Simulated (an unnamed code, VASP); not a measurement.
# C: VASP beside the unnamed code

```xyz
8
Lattice="2.4606 0.0000 0.0000 -1.2303 2.1310 0.0000 0.0000 0.0000 8.4057" Properties=species:S:1:pos:R:3 pbc="T T T"
C     0.0000    0.0000    0.7444
C     0.0000    0.0000    4.9472
C     0.0000    0.0000    3.4585
C     0.0000    0.0000    7.6613
C     0.0000    1.4206    1.3361
C     1.2303    0.7103    5.5389
C     0.0000    1.4206    2.8667
C     1.2303    0.7103    7.0696
```

Change from the starting cell: mode 21 frozen in at -0.036 Å, strain +e along z and -e/2 along x and y +0.0233.

Alike in both runs: task single point; functional LDA; k mesh 12 × 12 × 4; occupations gaussian, width 0.05 eV; no spin polarisation.

```csv
,VASP,unnamed code
version,VASP 6.6.1,unnamed code
potentials or method,"VASP PAW LDA potentials, release 64 (C_h)","scalar-relativistic, plane waves, PAW"
plane-wave cutoff (eV),1300,520
valence electrons in the cell,32,32
```

```tsv
	VASP	unnamed code	unnamed code less VASP
gap on the k mesh at the Fermi level (eV)	3.58	3.59	+0.012
least direct gap on the mesh (eV)	4.63	4.63	-0.001
pressure (GPa)	0.9	-0.1	-1.03
traceless stress, the component that is largest in VASP (GPa)	-27.34	-27.44	-0.096
rms of the force components (eV/Å)	1.438	1.438	-0.0002
```

The unnamed code warns that its potentials were made for another functional, while VASP's fit it. LDA's correlation is that of Perdew and Zunger in VASP and of Perdew and Wang (1992) in the unnamed code. Atom by atom the forces differ by 0.001 eV/Å (rms over components).

Time and hardware:

|  | VASP | unnamed code |
| --- | --- | --- |
| wall time | not given | 5.9 s |
| run on | 1 core | 2 threads |
| processor | AMD EPYC 7R13 (Zen 3) | Arm Neoverse N1 |
| launch command | `mpirun -np 1 vasp_std > vasp.out` | `dft run input.yaml --threads 2 --pin off --max-ram 4096MiB --backend cpu --events-out ev --progress --plain --runs-dir out` |

Each run was timed once on a host shared with other jobs, which can slow it. A run may also have computed things that aren't shown. The unnamed code was a development build.
